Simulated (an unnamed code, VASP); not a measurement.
# C in VASP and in the unnamed code

```
C
1.0
     1.22803    0.70900    3.26334
    -1.22803    0.70900    3.26334
     0.00000   -1.41800    3.26334
C
2
Direct
  0.16400 0.16400 0.16400
  0.83600 0.83600 0.83600
```

Alike in both runs: task single point; functional LDA; k mesh 12 × 12 × 12; no spin polarisation.

|  | VASP | unnamed code |
| --- | --- | --- |
| version | VASP 6.6.1 | unnamed code |
| potentials or method | VASP PAW LDA potentials, release 64 (C) | scalar-relativistic, plane waves, PAW |
| plane-wave cutoff (eV) | 600 | 420 |
| occupations | fermi-dirac, width 0.05 eV | fermi-dirac, width 0.025 eV |
| valence electrons in the cell | 8 | 8 |

The unnamed code gave:

* gap on the k mesh at the Fermi level (eV): 0.88
* pressure (GPa): -4.0
* traceless stress, the component that is largest in VASP (GPa): 3.87
* rms of the force components (eV/Å): 0.499

What did VASP give for the same quantities?

gap on the k mesh at the Fermi level (eV): 0.88; pressure (GPa): -3.7; traceless stress, the component that is largest in VASP (GPa): 3.15; rms of the force components (eV/Å): 0.496.

LDA's correlation is that of Perdew and Zunger in VASP and of Perdew and Wang (1992) in the unnamed code. Atom by atom the forces differ by 0.003 eV/Å (rms over components).

How long it took:

|  | VASP | unnamed code |
| --- | --- | --- |
| wall time | not given | 1.7 s |
| run on | 1 core | 1 thread |
| processor | Intel Xeon 8481C | Intel Xeon at 2.7 GHz |
| launch command | `mpirun -np 1 vasp_std > vasp.out` | `dft run input.yaml --threads 1 --pin off --max-ram 2560MiB --backend cpu --events-out ev --progress --plain --runs-dir out` |

Each time is that of a single run on a host shared with other jobs, which can slow it. A time includes anything else that the run computed. The unnamed code was a development build. These times show the scale of the cost.
